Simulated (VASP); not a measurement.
# PdPt3Se8 (P-3m1) in VASP: single point with PBE

Aim: the single point of PdPt3Se8 with PBE.

Program: VASP 6.6.1. These are calculated values, not measurements. Logs are shortened: lines on timing, memory, paths and dates and some standing lists are left out, and cuts for length are marked.

## (1) The cell of the first run

It takes space group P-3m1 (No. 164, trigonal). The conventional cell has a = 7.528 Å, b = 7.528 Å, c = 5.893 Å, α = 90.00°, β = 90.00°, γ = 120.00°. Within 3.4 Å of Pd (site symmetry -3m) lie 6 Se at 2.55 Å. Pt (site symmetry 2/m) has 6 Se at 2.55 Å within 3.4 Å. Se (site symmetry 3m) has 3 Pt at 2.55 Å and 3 Se at 3.43 Å within 3.5 Å. Se (site symmetry m) has 2 Pt at 2.55 Å and 1 Pd at 2.55 Å and 3 Se at 3.43 Å within 3.5 Å.

## (2) Single point, PBE

The input, INCAR:

```
ALGO = Normal ; EDIFF = 1E-6
ENCUT = 500 ; GGA = PE
GGA_COMPAT = F ; ISIF = 2
ISMEAR = 0 ; LASPH = T
LCHARG = T ; LELF = T
LREAL = F ; LVHAR = T
LWAVE = F ; NBANDS = 56
NELM = 120 ; PREC = Accurate
SIGMA = 0.1
```

The input, KPOINTS:

```
k-points
0
Gamma
  3 3 4
```

The input, POSCAR:

```
PdPt3Se8
1.0
    7.5277645400      0.0000000000      0.0000000000
   -3.7638822700      6.5192353200      0.0000000000
    0.0000000000      0.0000000000      5.8929962000
Pd Pt Se
1 3 8
Direct
    0.0000000000      0.0000000000      0.0000000000
    0.0000000000      0.5000000000      0.0000000000
    0.5000000000      0.5000000000      0.0000000000
    0.5000000000      0.0000000000      0.0000000000
    0.3333333300      0.6666666700      0.7746118300
    0.3333333300      0.1666666700      0.7746118300
    0.8333333300      0.6666666700      0.7746118300
    0.8333333300      0.1666666700      0.7746118300
    0.1666666700      0.8333333300      0.2253881700
    0.1666666700      0.3333333300      0.2253881700
    0.6666666700      0.8333333300      0.2253881700
    0.6666666700      0.3333333300      0.2253881700
```

Potentials or basis: VASP PAW PBE potentials, release 64 (Pd, Pt, Se).

Started as:

```bash
> cat potpaw_PBE.64/Pd/POTCAR potpaw_PBE.64/Pt/POTCAR potpaw_PBE.64/Se/POTCAR > POTCAR
> mpirun -np 1 vasp_std > vasp.out
```

OUTCAR:

```text
EDIFF = 1E-6
   ENCUT = 500
   GGA = PE
   ISIF = 2
   ISMEAR = 0
   LASPH = T
   LREAL = F
   NELM = 120
   PREC = Accurate

 ion  position               nearest neighbor table
   1  0.000  0.000  0.000-   7 2.55  10 2.55   6 2.55  11 2.55   8 2.55   9 2.55
   2  0.000  0.500  0.000-   8 2.55   9 2.55   5 2.55  12 2.55  10 2.55   7 2.55
   3  0.500  0.500  0.000-   6 2.55  11 2.55  10 2.55   7 2.55   5 2.55  12 2.55
   4  0.500  0.000  0.000-   5 2.55  12 2.55   9 2.55   8 2.55  11 2.55   6 2.55
   5  0.333  0.667  0.775-   4 2.55   2 2.55   3 2.55
   6  0.333  0.167  0.775-   3 2.55   1 2.55   4 2.55
   7  0.833  0.667  0.775-   1 2.55   3 2.55   2 2.55
   8  0.833  0.167  0.775-   2 2.55   4 2.55   1 2.55
   9  0.167  0.833  0.225-   2 2.55   4 2.55   1 2.55
  10  0.167  0.333  0.225-   1 2.55   3 2.55   2 2.55
  11  0.667  0.833  0.225-   3 2.55   1 2.55   4 2.55
  12  0.667  0.333  0.225-   4 2.55   2 2.55   3 2.55

  LATTYP: Found a hexagonal cell.
 ALAT       =     7.5277645400
 C/A-ratio  =     0.7828348202

  Lattice vectors:

 A1 = (   7.5277645400,   0.0000000000,   0.0000000000)
 A2 = (  -3.7638822700,   6.5192353200,   0.0000000000)
 A3 = (   0.0000000000,   0.0000000000,   5.8929962000)

Analysis of symmetry for initial positions (statically):
=====================================================================
 Subroutine PRICEL returns:
 Original cell was already a primitive cell.

 Routine SETGRP: Setting up the symmetry group for a
 hexagonal supercell.

 Subroutine GETGRP returns: Found 12 space group operations
 (whereof 12 operations were pure point group operations)
 out of a pool of 24 trial point group operations.

The static configuration has the point symmetry D_3d.

Analysis of symmetry for dynamics (positions and initial velocities):
=====================================================================
 Subroutine PRICEL returns:
 Original cell was already a primitive cell.

 Routine SETGRP: Setting up the symmetry group for a
 hexagonal supercell.

 Subroutine GETGRP returns: Found 12 space group operations
 (whereof 12 operations were pure point group operations)
 out of a pool of 24 trial point group operations.

The dynamic configuration has the point symmetry D_3d.

 Subroutine INISYM returns: Found 12 space group operations
 (whereof 12 operations are pure point group operations),
 and found     1 'primitive' translations

----------------------------------------------------------------------------------------

                                     Primitive cell

  volume of cell :     289.2004

  direct lattice vectors                    reciprocal lattice vectors
     7.527764540  0.000000000  0.000000000     0.132841562  0.076696112  0.000000000
    -3.763882270  6.519235320  0.000000000     0.000000000  0.153392223  0.000000000
     0.000000000  0.000000000  5.892996200     0.000000000  0.000000000  0.169692965

  length of vectors
     7.527764540  7.527764535  5.892996200     0.153392223  0.153392223  0.169692965

  position of ions in fractional coordinates (direct lattice)
     0.000000000  0.000000000  0.000000000
     1.000000000  0.500000000  0.000000000
     0.500000000  0.500000000  0.000000000
     0.500000000  0.000000000  0.000000000
     0.333333330  0.666666670  0.774611830
     0.333333330  0.166666670  0.774611830
     0.833333330  0.666666670  0.774611830
     0.833333330  0.166666670  0.774611830
     0.166666670  0.833333330  0.225388170
     0.166666670  0.333333330  0.225388170
     0.666666670  0.833333330  0.225388170
     0.666666670  0.333333330  0.225388170

  ion indices of the primitive-cell ions
   primitive index   ion index
                 1           1
                 2           2
                 3           3
                 4           4
                 5           5
                 6           6
                 7           7
                 8           8
                 9           9
                10          10
                11          11
                12          12

----------------------------------------------------------------------------------------

 KPOINTS: k-points

Automatic generation of k-mesh.
 Grid dimensions read from file:
 generate k-points for:    3    3    4

 Generating k-lattice:

  Cartesian coordinates                     Fractional coordinates (reciprocal lattice)
     0.044280521  0.025565371  0.000000000     0.333333333  0.000000000  0.000000000
     0.000000000  0.051130741  0.000000000     0.000000000  0.333333333  0.000000000
     0.000000000  0.000000000  0.042423241     0.000000000  0.000000000  0.250000000

  Length of vectors
     0.051130741  0.051130741  0.042423241

  Shift w.r.t. Gamma in fractional coordinates (k-lattice)
     0.000000000  0.000000000  0.000000000

 Subroutine IBZKPT returns following result:
 ===========================================

 Found     10 irreducible k-points:

 Following reciprocal coordinates:
            Coordinates               Weight
  0.000000  0.000000  0.000000      1.000000
  0.333333 -0.000000  0.000000      6.000000
  0.333333  0.333333  0.000000      2.000000
  0.000000  0.000000  0.250000      2.000000
  0.333333 -0.000000  0.250000      6.000000
  0.000000  0.333333  0.250000      6.000000
  0.333333  0.333333  0.250000      4.000000
  0.000000  0.000000  0.500000      1.000000
  0.333333 -0.000000  0.500000      6.000000
  0.333333  0.333333  0.500000      2.000000
   k-points           NKPTS =     10   k-points in BZ     NKDIM =     10   number of bands    NBANDS=     56
   number of dos      NEDOS =    301   number of ions     NIONS =     12
   total plane-waves  NPLWV = 150528
   dimension x,y,z NGX =    56 NGY =   56 NGZ =   48
   dimension x,y,z NGXF=   112 NGYF=  112 NGZF=   96
   ions per type =               1   3   8
   NGX,Y,Z   is equivalent  to a cutoff of  12.37, 12.37, 13.54 a.u.
   NGXF,Y,Z  is equivalent  to a cutoff of  24.73, 24.73, 27.08 a.u.
 SYSTEM =  unknown system
   PREC   = accura    normal or accurate (medium, high low for compatibility)
   ISTART =      0    job   : 0-new  1-cont  2-samecut
   ICHARG =      2    charge: 1-file 2-atom 10-const
   ISPIN  =      1    spin polarized calculation?
   LNONCOLLINEAR =      F non collinear calculations
   LSORBIT =      F    spin-orbit coupling
   LASPH  =      T    aspherical Exc in radial PAW
   ENCUT  =  500.0 eV  36.75 Ry    6.06 a.u.  13.72 13.72 10.74*2*pi/ulx,y,z
   NELM   =    120;   NELMIN=  2; NELMDL= -5     # of ELM steps
   EDIFF  = 0.1E-05   stopping-criterion for ELM
   LREAL  =      F    real-space projection
   EDIFFG = 0.1E-04   stopping-criterion for IOM
   NSW    =      0    number of steps for IOM
   IBRION =     -1    ionic relax: 0-MD 1-quasi-New 2-CG
   NFREE  =      0    steps in history (QN), initial steepest desc. (CG)
   ISIF   =      2    stress and relaxation
   ISYM   =      2    0-nonsym 1-usesym 2-fastsym
   POTIM  = 0.5000    time-step for ionic-motion
   TEBEG  =    0.0;   TEEND  =   0.0 temperature during run
   PSTRESS=    0.0 pullay stress
   NELECT =      88.0000    total number of electrons
   NUPDOWN=      -1.0000    fix difference up-down
   EMIN   =  10.00;   EMAX   =-10.00  energy-range for DOS
   EFERMI =   0.00;   METHOD = LEGACY
   ISMEAR =     0;   SIGMA  =   0.10  broadening in eV -4-tet -1-fermi 0-gaus
   EFERMI_NEDOS =   21; number of points for ismear=-14 and -15
   IALGO  =     38    algorithm
   IMIX   =      4    mixing-type and parameters
     AMIX     =   0.40;   BMIX     =  1.00
     AMIX_MAG =   1.60;   BMIX_MAG =  1.00
  volume/ion in A,a.u.               =      24.10       162.64
  Fermi-wavevector in a.u.,A,eV,Ry     =   1.101124  2.080822 16.496702  1.212473
  Thomas-Fermi vector in A             =   2.237546
   LORBIT       =      0    0 simple, 1 ext, 2 COOP (PROOUT), +10 PAW based schemes
   GGA     = PE    functional components
   LHFCALC =     F    Hartree Fock is set to
   AEXX    =    0.0000 exact exchange contribution
   IVDW    =     0    specifies the selected vdW correction
   LEPSILON=     F    determine dielectric tensor
   LRPA    =     F    only Hartree local field effects (RPA)
 non-spin polarized calculation
 Gauss-broadening in eV      SIGMA  =   0.10
  energy-cutoff  :      500.00
  volume of cell :      289.20
 maximum number of plane-waves:      7374
 NGX is ok and might be reduce to    56
   NGX = 27   NGY = 27   NGZ = 21

 number of electron      87.9999992 magnetization

 Free energy of the ion-electron system (eV)
  ---------------------------------------------------
  ext. energy  EPLUGINS =         0.00000000
  ---------------------------------------------------
  free energy    TOTEN  =       -55.84250827 eV

  energy without entropy =      -55.84246801  energy(sigma->0) =      -55.84248814

 E-fermi :   4.3254     XC(G=0):  -9.5994

 val. band max:        4.1149311477   @ k =   0.0000   0.0000   0.0000
 cond. band min:       4.5668432210   @ k =   0.3333   0.3333   0.0000
 fundamental gap:      0.4519120734
 Fermi energy:         4.3254023206

 k-point     1 :       0.0000    0.0000    0.0000
  band No.  band energies     occupation
      1     -10.2635      2.00000
      2      -8.8437      2.00000
      3      -8.8075      2.00000
      4      -8.7915      2.00000
      5      -8.7915      2.00000
      6      -8.7421      2.00000
[... 48 lines left out ...]
     55       8.5536      0.00000
     56       8.8813      0.00000

 k-point     2 :       0.3333   -0.0000    0.0000
  band No.  band energies     occupation
      1     -10.0027      2.00000
      2      -9.3522      2.00000
      3      -8.9427      2.00000
      4      -8.9356      2.00000
      5      -8.6711      2.00000
      6      -8.5957      2.00000
[... 48 lines left out ...]
     55       9.2245      0.00000
     56       9.8818      0.00000

 k-point     3 :       0.3333    0.3333    0.0000
  band No.  band energies     occupation
      1      -9.5885      2.00000
      2      -9.5885      2.00000
      3      -9.4424      2.00000
      4      -8.6982      2.00000
      5      -8.6982      2.00000
      6      -8.5241      2.00000
[... 48 lines left out ...]
     55       9.6401      0.00000
     56      10.4663      0.00000

 k-point     4 :       0.0000    0.0000    0.2500
  band No.  band energies     occupation
      1     -10.1871      2.00000
      2      -8.8870      2.00000
      3      -8.8318      2.00000
      4      -8.8318      2.00000
      5      -8.7564      2.00000
      6      -8.6901      2.00000
[... 48 lines left out ...]
     55       8.5482      0.00000
     56       9.0265      0.00000

 k-point     5 :       0.3333   -0.0000    0.2500
  band No.  band energies     occupation
      1      -9.9276      2.00000
      2      -9.3161      2.00000
      3      -8.8900      2.00000
      4      -8.8807      2.00000
      5      -8.7255      2.00000
      6      -8.6506      2.00000
[... 48 lines left out ...]
     55       9.3566      0.00000
     56      10.0472      0.00000

 k-point     6 :       0.0000    0.3333    0.2500
  band No.  band energies     occupation
      1      -9.9318      2.00000
      2      -9.2771      2.00000
      3      -8.9386      2.00000
      4      -8.9269      2.00000
      5      -8.6707      2.00000
      6      -8.6496      2.00000
[... 48 lines left out ...]
     55       9.2126      0.00000
     56       9.7914      0.00000

 k-point     7 :       0.3333    0.3333    0.2500
  band No.  band energies     occupation
      1      -9.5253      2.00000
      2      -9.5253      2.00000
      3      -9.3777      2.00000
      4      -8.7038      2.00000
      5      -8.7038      2.00000
      6      -8.6073      2.00000
[... 48 lines left out ...]
     55       9.6141      0.00000
     56      10.5948      0.00000

 k-point     8 :       0.0000    0.0000    0.5000
  band No.  band energies     occupation
      1     -10.0967      2.00000
      2      -8.9065      2.00000
      3      -8.8526      2.00000
      4      -8.8526      2.00000
      5      -8.7699      2.00000
      6      -8.7012      2.00000
[... 48 lines left out ...]
     55       8.8188      0.00000
     56       9.2389      0.00000

 k-point     9 :       0.3333   -0.0000    0.5000
  band No.  band energies     occupation
      1      -9.8425      2.00000
      2      -9.2293      2.00000
      3      -8.8879      2.00000
      4      -8.8693      2.00000
      5      -8.7445      2.00000
      6      -8.7069      2.00000
[... 48 lines left out ...]
     55       9.4102      0.00000
     56       9.9341      0.00000

 k-point    10 :       0.3333    0.3333    0.5000
  band No.  band energies     occupation
      1      -9.4482      2.00000
      2      -9.4482      2.00000
      3      -9.2957      2.00000
      4      -8.7393      2.00000
      5      -8.7393      2.00000
      6      -8.7076      2.00000
[... 48 lines left out ...]
     55       9.9887      0.00000
     56      10.8970      0.00000

------------------------ aborting loop because EDIFF is reached ----------------------------------------

  FORCE on cell =-STRESS in cart. coord.  units (eV):
  Direction    XX          YY          ZZ          XY          YZ          ZX
  --------------------------------------------------------------------------------------
  -------------------------------------------------------------------------------------
  Total       -2.6626392     -2.6626392     -3.0278697      0.0000000     -0.0000000     -0.0000000
  in kB      -14.7510880    -14.7510880    -16.7744741      0.0000000     -0.0000000     -0.0000000
  external PRESSURE =     -15.4255500 kB  Pullay stress =       0.0000000 kB

 VOLUME and BASIS-vectors are now :
 -----------------------------------------------------------------------------
  energy-cutoff  :      500.00
  volume of cell :      289.20
      direct lattice vectors                 reciprocal lattice vectors
     7.527764540  0.000000000  0.000000000     0.132841562  0.076696112  0.000000000
    -3.763882270  6.519235320  0.000000000     0.000000000  0.153392223  0.000000000
     0.000000000  0.000000000  5.892996200     0.000000000  0.000000000  0.169692965

 POSITION                                       TOTAL-FORCE (eV/Angst)
 -----------------------------------------------------------------------------------
      0.00000      0.00000      0.00000         0.000000     -0.000000      0.000000
     -1.88194      3.25962      0.00000         0.000000     -0.000000      0.000000
      1.88194      3.25962      0.00000         0.000000     -0.000000      0.000000
      3.76388      0.00000      0.00000         0.000000     -0.000000      0.000000
     -0.00000      4.34616      4.56478        -0.000000     -0.000000      0.298109
      1.88194      1.08654      4.56478         0.073316      0.042329      0.293469
      3.76388      4.34616      4.56478         0.000000     -0.084658      0.293469
      5.64582      1.08654      4.56478        -0.073316      0.042329      0.293469
     -1.88194      5.43270      1.32821         0.073316     -0.042329     -0.293469
      0.00000      2.17308      1.32821         0.000000      0.084658     -0.293469
      1.88194      5.43270      1.32821        -0.073316     -0.042329     -0.293469
      3.76388      2.17308      1.32821        -0.000000     -0.000000     -0.298109
 -----------------------------------------------------------------------------------
    total drift:                               -0.000000     -0.000000      0.000000

  FREE ENERGIE OF THE ION-ELECTRON SYSTEM (eV)
  ---------------------------------------------------
  free  energy   TOTEN  =       -55.8425082706 eV

  energy  without entropy=      -55.8424680149  energy(sigma->0) =      -55.84248814
```

Wall time 3.2 min (1 thread of Intel Xeon Platinum 8375C at 2.90GHz (Ice Lake), shared host); peak memory 0.44 GiB.

Results:

| Quantity | Value |
| --- | --- |
| Free energy | -55.8425 eV |
| Pressure | -1.5 GPa |
| Largest force | 0.305 eV/Å |
| Band gap on the k mesh | 0.45 eV (least direct gap 0.70 eV) |

Forces in eV/Å, atoms in the order of the input:
```
Pd   0.000  0.000  0.000
Pt   0.000  0.000  0.000
Pt   0.000  0.000  0.000
Pt   0.000  0.000  0.000
Se   0.000  0.000  0.298
Se   0.073  0.042  0.293
Se   0.000 -0.085  0.293
Se  -0.073  0.042  0.293
Se   0.073 -0.042 -0.293
Se   0.000  0.085 -0.293
Se  -0.073 -0.042 -0.293
Se   0.000  0.000 -0.298
```

Stress tensor (GPa, compression positive):
```
-1.48  0.00  0.00
 0.00 -1.48  0.00
 0.00  0.00 -1.68
```

Caveat: spin-orbit coupling is left out, which moves the levels of the heavy elements; an odd mesh through Γ misses points on the zone boundary, where band edges can lie; this functional lacks dispersion, which binds the layers, so the pressure and a relaxed spacing across them are unreliable.
